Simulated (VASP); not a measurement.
# Mo (Cmme) in VASP: notebook

The runs below take Mo through single point, with PBEsol.

Program: VASP 6.6.1. These are calculated values, not measurements. Logs are shortened: lines on timing, memory, paths and dates and some standing lists are left out, and cuts for length are marked.

### 1 The cell of the first run

Symmetry: Cmme, No. 67, orthorhombic system. Conventional cell: a = 3.142 Å, b = 4.443 Å, c = 11.887 Å, α = 90.00°, β = 90.00°, γ = 90.00°. Within 3.6 Å of Mo (site symmetry mm2) lie 10 Mo at 2.72 to 3.14 Å. Mo (site symmetry mm2) has 14 Mo at 2.72 to 3.14 Å within 3.6 Å.

### 2 Single point, PBEsol (the distance across one plane changed)

Contents of INCAR:

```
PREC     = Accurate       # precision mode
ENCUT    = 520            # plane-wave cutoff, eV
EDIFF    = 1E-7           # SCF threshold, eV
ISMEAR   = 0              # smearing method
SIGMA    = 0.15           # smearing width, eV
LREAL    = False          # projectors in reciprocal space
LASPH    = True           # aspherical terms in the spheres
NELM     = 60             # most SCF steps
ALGO     = Fast           # electronic algorithm
ISIF     = 2              # what is computed and relaxed
LWAVE    = False          # write WAVECAR
LCHARG   = False          # write CHGCAR
GGA      = PS             # functional
NBANDS   = 36             # bands
```

Contents of KPOINTS:

```
Automatic mesh
0
Gamma
  18 18 6
```

Contents of POSCAR:

```
Mo
1.0
   -1.5710000000      1.5710000000     -1.5710000000
   -1.5710000000     -1.5710000000      1.5710000000
    0.0000000000      8.4053203436      8.4053203436
Mo
4
Direct
    0.0000000000      0.0000000000      0.6541689995
    0.5000000000      0.5000000000      0.0934527142
    0.0000000000      0.0000000000      0.2803581427
    0.5000000000      0.5000000000      0.4672635711
```

Potentials or basis: VASP PAW PBE potentials, release 64 (Mo_sv).

Launch:

```console
$ cat potpaw_PBE.64/Mo_sv/POTCAR > POTCAR
$ mpirun -np 1 vasp_std > vasp.out
```

OUTCAR:

```text
PREC = Accurate
   ENCUT = 520
   EDIFF = 1E-7
   ISMEAR = 0
   LREAL = False
   LASPH = True
   NELM = 60
   ISIF = 2
   GGA = PS

 ion  position               nearest neighbor table
   1  0.000  0.000  0.654-   4 2.72   4 2.72   4 3.14   4 3.14
   2  0.500  0.500  0.093-   3 2.72   3 2.72   3 3.14   3 3.14
   3  0.000  0.000  0.280-   4 2.72   4 2.72   2 2.72   2 2.72   4 3.14   4 3.14   2 3.14   2 3.14

   4  0.500  0.500  0.467-   3 2.72   3 2.72   1 2.72   1 2.72   3 3.14   3 3.14   1 3.14   1 3.14

  LATTYP: Found a base centered orthorhombic cell.
 ALAT       =     3.1420000000
 B/A-ratio  =     1.4142135624
 C/A-ratio  =     3.7832329809

  Lattice vectors:

 A1 = (  -1.5710000000,   1.5710000000,  -1.5710000000)
 A2 = (  -1.5710000000,  -1.5710000000,   1.5710000000)
 A3 = (   0.0000000000,   8.4053203436,   8.4053203436)

Analysis of symmetry for initial positions (statically):
=====================================================================
 Subroutine PRICEL returns:
 Original cell was already a primitive cell.

 Routine SETGRP: Setting up the symmetry group for a
 base centered orthorhombic supercell.

 Subroutine GETGRP returns: Found  8 space group operations
 (whereof  4 operations were pure point group operations)
 out of a pool of  8 trial point group operations.

The static configuration has the point symmetry C_2v.
 The point group associated with its full space group is D_2h.

Analysis of symmetry for dynamics (positions and initial velocities):
=====================================================================
 Subroutine PRICEL returns:
 Original cell was already a primitive cell.

 Routine SETGRP: Setting up the symmetry group for a
 base centered orthorhombic supercell.

 Subroutine GETGRP returns: Found  8 space group operations
 (whereof  4 operations were pure point group operations)
 out of a pool of  8 trial point group operations.

The dynamic configuration has the point symmetry C_2v.
 The point group associated with its full space group is D_2h.

 Subroutine INISYM returns: Found  8 space group operations
 (whereof  4 operations are pure point group operations),
 and found     1 'primitive' translations

----------------------------------------------------------------------------------------

                                     Primitive cell

  volume of cell :      82.9787

  direct lattice vectors                    reciprocal lattice vectors
    -1.571000000  1.571000000 -1.571000000    -0.318268619  0.159134309 -0.159134309
    -1.571000000 -1.571000000  1.571000000    -0.318268619 -0.159134309  0.159134309
     0.000000000  8.405320344  8.405320344     0.000000000  0.059486133  0.059486133

  length of vectors
     2.721051819  2.721051819 11.886918026     0.389797858  0.389797858  0.084126095

  position of ions in fractional coordinates (direct lattice)
     0.000000000  0.000000000  0.654169000
     0.500000000  0.500000000  0.093452714
     0.000000000  0.000000000  0.280358143
     0.500000000  0.500000000  0.467263571

  ion indices of the primitive-cell ions
   primitive index   ion index
                 1           1
                 2           2
                 3           3
                 4           4

----------------------------------------------------------------------------------------

 KPOINTS: Automatic mesh

Automatic generation of k-mesh.
 Grid dimensions read from file:
 generate k-points for:   18   18    6

 Generating k-lattice:

  Cartesian coordinates                     Fractional coordinates (reciprocal lattice)
    -0.017681590  0.008840795 -0.008840795     0.055555556  0.000000000  0.000000000
    -0.017681590 -0.008840795  0.008840795     0.000000000  0.055555556  0.000000000
     0.000000000  0.009914355  0.009914355     0.000000000  0.000000000  0.166666667

  Length of vectors
     0.021655437  0.021655437  0.014021016

  Shift w.r.t. Gamma in fractional coordinates (k-lattice)
     0.000000000  0.000000000  0.000000000

 Subroutine IBZKPT returns following result:
 ===========================================

 Found    364 irreducible k-points:

 Following reciprocal coordinates:
            Coordinates               Weight
  0.000000  0.000000  0.000000      1.000000
  0.055556  0.000000  0.000000      4.000000
  0.111111  0.000000  0.000000      4.000000
  0.166667  0.000000  0.000000      4.000000
  0.222222  0.000000  0.000000      4.000000
  0.277778  0.000000  0.000000      4.000000
[... 16 lines left out ...]
 -0.277778  0.055556  0.000000      4.000000
 -0.222222  0.055556  0.000000      4.000000
 [... further k-points ...]
   k-points           NKPTS =    364   k-points in BZ     NKDIM =    364   number of bands    NBANDS=     36
   number of dos      NEDOS =    301   number of ions     NIONS =      4
   total plane-waves  NPLWV =  36000
   dimension x,y,z NGX =    20 NGY =   20 NGZ =   90
   dimension x,y,z NGXF=    40 NGYF=   40 NGZF=  180
   ions per type =               4
   NGX,Y,Z   is equivalent  to a cutoff of  12.22, 12.22, 12.59 a.u.
   NGXF,Y,Z  is equivalent  to a cutoff of  24.44, 24.44, 25.17 a.u.
 SYSTEM =  unknown system
   PREC   = accura    normal or accurate (medium, high low for compatibility)
   ISTART =      0    job   : 0-new  1-cont  2-samecut
   ICHARG =      2    charge: 1-file 2-atom 10-const
   ISPIN  =      1    spin polarized calculation?
   LNONCOLLINEAR =      F non collinear calculations
   LSORBIT =      F    spin-orbit coupling
   LASPH  =      T    aspherical Exc in radial PAW
   ENCUT  =  520.0 eV  38.22 Ry    6.18 a.u.   5.06  5.06 22.10*2*pi/ulx,y,z
   NELM   =     60;   NELMIN=  2; NELMDL= -5     # of ELM steps
   EDIFF  = 0.1E-06   stopping-criterion for ELM
   LREAL  =      F    real-space projection
   EDIFFG = 0.1E-05   stopping-criterion for IOM
   NSW    =      0    number of steps for IOM
   IBRION =     -1    ionic relax: 0-MD 1-quasi-New 2-CG
   NFREE  =      0    steps in history (QN), initial steepest desc. (CG)
   ISIF   =      2    stress and relaxation
   ISYM   =      2    0-nonsym 1-usesym 2-fastsym
   POTIM  = 0.5000    time-step for ionic-motion
   TEBEG  =    0.0;   TEEND  =   0.0 temperature during run
   PSTRESS=    0.0 pullay stress
   NELECT =      56.0000    total number of electrons
   NUPDOWN=      -1.0000    fix difference up-down
   EMIN   =  10.00;   EMAX   =-10.00  energy-range for DOS
   EFERMI =   0.00;   METHOD = LEGACY
   ISMEAR =     0;   SIGMA  =   0.15  broadening in eV -4-tet -1-fermi 0-gaus
   EFERMI_NEDOS =   21; number of points for ismear=-14 and -15
   IALGO  =     68    algorithm
   IMIX   =      4    mixing-type and parameters
     AMIX     =   0.40;   BMIX     =  1.00
     AMIX_MAG =   1.60;   BMIX_MAG =  1.00
  volume/ion in A,a.u.               =      20.74       139.99
  Fermi-wavevector in a.u.,A,eV,Ry     =   1.435981  2.713610 28.055769  2.062041
  Thomas-Fermi vector in A             =   2.555219
   LORBIT       =      0    0 simple, 1 ext, 2 COOP (PROOUT), +10 PAW based schemes
   GGA     = PS    functional components
   LHFCALC =     F    Hartree Fock is set to
   AEXX    =    0.0000 exact exchange contribution
   IVDW    =     0    specifies the selected vdW correction
   LEPSILON=     F    determine dielectric tensor
   LRPA    =     F    only Hartree local field effects (RPA)
 non-spin polarized calculation
 RMM-DIIS sequential band-by-band and
 Gauss-broadening in eV      SIGMA  =   0.15
  energy-cutoff  :      520.00
  volume of cell :       82.98
 maximum number of plane-waves:      2268
   NGX = 11   NGY = 11   NGZ = 45

 number of electron      55.9999992 magnetization

 Free energy of the ion-electron system (eV)
  ---------------------------------------------------
  ext. energy  EPLUGINS =         0.00000000
  ---------------------------------------------------
  free energy    TOTEN  =       -44.40573694 eV

  energy without entropy =      -44.36456699  energy(sigma->0) =      -44.38515196

 E-fermi :   8.3687     XC(G=0): -11.3856

 val. band max:        8.3677973805   @ k =  -0.3333   0.2222   0.1667
 cond. band min:       8.3691207923   @ k =  -0.1667   0.1111   0.5000
 fundamental gap:      0.0013234118
 Fermi energy:         8.3687187918

 k-point     1 :       0.0000    0.0000    0.0000
  band No.  band energies     occupation
      1     -52.8789      2.00000
      2     -52.7548      2.00000
      3     -52.5822      2.00000
      4     -52.5683      2.00000
      5     -27.4518      2.00000
      6     -27.0569      2.00000
[... 28 lines left out ...]
     35      10.0170      0.00000
     36      10.1530      0.00000

 k-point     2 :       0.0556    0.0000    0.0000
  band No.  band energies     occupation
      1     -52.8733      2.00000
      2     -52.7508      2.00000
      3     -52.5786      2.00000
      4     -52.5652      2.00000
      5     -27.4412      2.00000
      6     -27.0579      2.00000
[... 28 lines left out ...]
     35      10.0300      0.00000
     36      10.0889      0.00000

 k-point     3 :       0.1111    0.0000    0.0000
  band No.  band energies     occupation
      1     -52.8573      2.00000
      2     -52.7393      2.00000
      3     -52.5681      2.00000
      4     -52.5562      2.00000
      5     -27.4107      2.00000
      6     -27.0643      2.00000
[... 28 lines left out ...]
     35      10.0024      0.00000
     36      10.2101      0.00000

 k-point     4 :       0.1667    0.0000    0.0000
  band No.  band energies     occupation
      1     -52.8323      2.00000
      2     -52.7219      2.00000
      3     -52.5520      2.00000
      4     -52.5423      2.00000
      5     -27.3641      2.00000
      6     -27.0873      2.00000
[... 28 lines left out ...]
     35      10.0173      0.00000
     36      10.1651      0.00000

 k-point     5 :       0.2222    0.0000    0.0000
  band No.  band energies     occupation
      1     -52.8006      2.00000
      2     -52.7012      2.00000
      3     -52.5324      2.00000
      4     -52.5253      2.00000
      5     -27.3102      2.00000
      6     -27.1442      2.00000
[... 655 lines left out ...]
 k-point    22 :      -0.3333    0.0556    0.0000
  band No.  band energies     occupation
      1     -52.7385      2.00000
      2     -52.6588      2.00000
      3     -52.4902      2.00000
      4     -52.4866      2.00000
      5     -27.3204      2.00000
      6     -27.2983      2.00000
[... 28 lines left out ...]
     35      10.6640      0.00000
     36      10.6900      0.00000

 k-point    23 :      -0.2778    0.0556    0.0000
  band No.  band energies     occupation
      1     -52.7731      2.00000
      2     -52.6783      2.00000
      3     -52.5099      2.00000
      4     -52.5038      2.00000
      5     -27.2838      2.00000
      6     -27.1993      2.00000
[... 28 lines left out ...]
     35      10.2000      0.00000
     36      10.2451      0.00000

 k-point    24 :      -0.2222    0.0556    0.0000
  band No.  band energies     occupation
      1     -52.8067      2.00000
      2     -52.7000      2.00000
      3     -52.5307      2.00000
      4     -52.5220      2.00000
      5     -27.3292      2.00000
      6     -27.1036      2.00000
[... 28 lines left out ...]
     35       9.8852      0.00000
     36      10.1472      0.00000

 [... further k-points ...]
[... 5 lines left out ...]
  --------------------------------------------------------------------------------------
  -------------------------------------------------------------------------------------
  Total       -5.5983659     -4.9507473     -4.9507473      0.0000000      0.5322566      0.0000000
  in kB     -108.0949072    -95.5904949    -95.5904949      0.0000000     10.2769677      0.0000000
  external PRESSURE =     -99.7586323 kB  Pullay stress =       0.0000000 kB

 VOLUME and BASIS-vectors are now :
 -----------------------------------------------------------------------------
  energy-cutoff  :      520.00
  volume of cell :       82.98
      direct lattice vectors                 reciprocal lattice vectors
    -1.571000000  1.571000000 -1.571000000    -0.318268619  0.159134309 -0.159134309
    -1.571000000 -1.571000000  1.571000000    -0.318268619 -0.159134309  0.159134309
     0.000000000  8.405320344  8.405320344     0.000000000  0.059486133  0.059486133

 POSITION                                       TOTAL-FORCE (eV/Angst)
 -----------------------------------------------------------------------------------
      0.00000      5.49850      5.49850        -0.000000     -0.431726     -0.431726
     -1.57100      0.78550      0.78550         0.000000      0.431726      0.431726
      0.00000      2.35650      2.35650         0.000000     -0.426612     -0.426612
     -1.57100      3.92750      3.92750        -0.000000      0.426612      0.426612
 -----------------------------------------------------------------------------------
    total drift:                                0.000000      0.000036      0.000036

  FREE ENERGIE OF THE ION-ELECTRON SYSTEM (eV)
  ---------------------------------------------------
  free  energy   TOTEN  =       -44.4057369365 eV

  energy  without entropy=      -44.3645669870  energy(sigma->0) =      -44.38515196
```

It took 13 min on 1 thread of Intel Xeon 6975P-C (Granite Rapids), shared host; peak memory 0.76 GiB.

Results:

```
Free energy            : -44.4057 eV
Pressure               : -10.0 GPa
Largest force          : 0.611 eV/Å
Band gap on the k mesh : zero (bands 28 and 29 overlap by 2.22 eV)
```

Forces in eV/Å, atoms in the order of the input:
```
Mo   0.000 -0.432 -0.432
Mo   0.000  0.432  0.432
Mo   0.000 -0.427 -0.427
Mo   0.000  0.427  0.427
```

Levels at points of the mesh, in eV from the Fermi level:
```csv
k point,band 26,band 27,band 28,band 29,band 30,band 31
"(0.00, 0.00, 0.00)",-1.44,-1.43,-0.93,0.49,0.76,0.76
"(0.50, 0.00, 0.00)",-0.92,1.07,1.07,1.55,1.55,1.71
"(0.50, 0.50, 0.00)",0.49,0.53,0.72,0.98,1.34,2.61
"(0.00, 0.00, 0.50)",-1.43,-0.93,-0.88,-0.45,0.49,1.18
"(0.50, 0.00, 0.50)",-0.87,0.94,0.94,1.53,1.53,1.71
"(0.50, 0.50, 0.50)",0.44,0.45,0.74,1.00,1.44,2.76
```

Caveat: the cell differs from its parent crystal (the distance across one plane changed); the cell stands under tension; the PAW data sets were made with another functional, which shifts forces and pressure a little.

### 3 Single point, PBEsol (the distance across one plane changed)

Contents of INCAR:

```
PREC     = Accurate       # precision mode
ENCUT    = 520            # plane-wave cutoff, eV
EDIFF    = 1E-6           # SCF threshold, eV
ISMEAR   = 0              # smearing method
SIGMA    = 0.15           # smearing width, eV
LREAL    = F              # projectors in reciprocal space
LASPH    = T              # aspherical terms in the spheres
NELM     = 100            # most SCF steps
ALGO     = Fast           # electronic algorithm
ISIF     = 2              # what is computed and relaxed
LWAVE    = F              # write WAVECAR
LCHARG   = T              # write CHGCAR
GGA      = PS             # functional
LELF     = T              # ELF
LVHAR    = T            
NBANDS   = 36             # bands
```

Contents of KPOINTS:

```
regular mesh
0
Gamma
  18 18 6
```

Contents of POSCAR:

```
Mo
1.0
   -1.5710000000      1.5710000000     -1.5710000000
   -1.5710000000     -1.5710000000      1.5710000000
    0.0000000000      9.4659805153      9.4659805153
Mo
4
Direct
    0.0000000000      0.0000000000      0.5808695667
    0.5000000000      0.5000000000      0.0829813667
    0.0000000000      0.0000000000      0.2489441000
    0.5000000000      0.5000000000      0.4149068333
```

Potentials or basis: VASP PAW PBE potentials, release 64 (Mo_sv).

Launch:

```console
$ cat potpaw_PBE.64/Mo_sv/POTCAR > POTCAR
$ mpirun -np 1 vasp_std > vasp.out
```

Wall time 12 min (1 thread of Intel Xeon 6975P-C (Granite Rapids), shared host); peak memory 0.85 GiB.

It converged, with:

```yaml
Free_energy: -44.3288 eV
Pressure: -8.6 GPa
Largest_force: 0.756 eV/Å
Band_gap_on_the_k_mesh: zero (bands 28 and 29 overlap by 1.94 eV)
```

Forces in eV/Å, atoms in the order of the input:
```
Mo   0.000 -0.534 -0.534
Mo   0.000  0.534  0.534
Mo   0.000 -0.429 -0.429
Mo   0.000  0.429  0.429
```

Stress tensor (GPa, compression positive):
```
-9.78  0.00  0.00
 0.00 -8.05  1.47
 0.00  1.47 -8.05
```

Levels at points of the mesh, in eV from the Fermi level:
| k point | band 26 | band 27 | band 28 | band 29 | band 30 | band 31 |
| --- | --- | --- | --- | --- | --- | --- |
| (0.00, 0.00, 0.00) | -1.44 | -1.30 | -0.93 | 0.23 | 0.49 | 0.95 |
| (0.50, 0.00, 0.00) | -0.90 | 1.01 | 1.01 | 1.54 | 1.54 | 1.72 |
| (0.50, 0.50, 0.00) | 0.47 | 0.49 | 0.73 | 0.99 | 1.39 | 2.68 |
| (0.00, 0.00, 0.50) | -1.44 | -1.15 | -0.93 | -0.10 | 0.49 | 1.18 |
| (0.50, 0.00, 0.50) | -0.89 | 1.00 | 1.00 | 1.53 | 1.53 | 1.72 |
| (0.50, 0.50, 0.50) | 0.47 | 0.48 | 0.73 | 0.99 | 1.40 | 2.70 |

Caveat: the cell differs from its parent crystal (the distance across one plane changed); the cell stands under tension; the PAW data sets were made with another functional, which shifts forces and pressure a little.
